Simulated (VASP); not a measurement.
Here is a VASP 6.6.1 calculation.

Contents of INCAR:

```
SYSTEM = HgTe
PREC = Accurate ; ENCUT = 520
EDIFF = 1E-6 ; ISMEAR = 0
SIGMA = 0.15 ; LREAL = .FALSE.
LASPH = .TRUE. ; NELM = 100
ALGO = Normal ; ISIF = 2
LWAVE = .FALSE. ; LCHARG = .FALSE.
GGA = PS ; NBANDS = 26
```

KPOINTS

```
regular mesh
0
G
  12 12 8
  0 0 0
```

File POSCAR:

```
HgTe
1.0
    2.9995453784     -3.0001352822      0.0000000000
    2.9995453784      3.0001352822      0.0000000000
    0.0000000000      0.0000000000      6.0086701413
Hg Te
2 2
Direct
    0.2286152879      0.7713847121      0.7500000000
    0.7289788181      0.2710211819      0.2500000000
    0.7831985378      0.2168014622      0.7500000000
    0.2834651228      0.7165348772      0.2500000000
```

Potentials or basis: VASP PAW PBE potentials, release 64 (Hg, Te).

Run with:

```console
$ cat potpaw_PBE.64/Hg/POTCAR potpaw_PBE.64/Te/POTCAR > POTCAR
$ mpirun -np 1 vasp_std > vasp.out
```

**Question.** What does it give for the largest force?

**Answer.** 1.144 eV/Å.

**Question.** What does it give for the band gap on the k mesh?

**Answer.** Zero (band 18 reaches 5.06 eV, above the bottom of band 19 at 2.53 eV).

**Question.** What does it give for the pressure?

**Answer.** 2.8 GPa.

Stress tensor (GPa, compression positive):
```
 0.04  0.00  0.00
 0.00  8.33  0.00
 0.00  0.00 -0.03
```

Caveat: the cell differs from its parent crystal (mode 7 (91.4 1/cm) frozen in, largest displacement -0.200 Å); the PAW data sets were made with another functional, which shifts forces and pressure a little; spin-orbit coupling is left out, which moves the levels of the heavy elements.

Run time: the PBEsol single point behind this (4 atoms in its input) needed 4.2 min of wall time on one MPI rank of Intel Xeon Platinum 8559C (Emerald Rapids). The host was shared, so the time is rough.
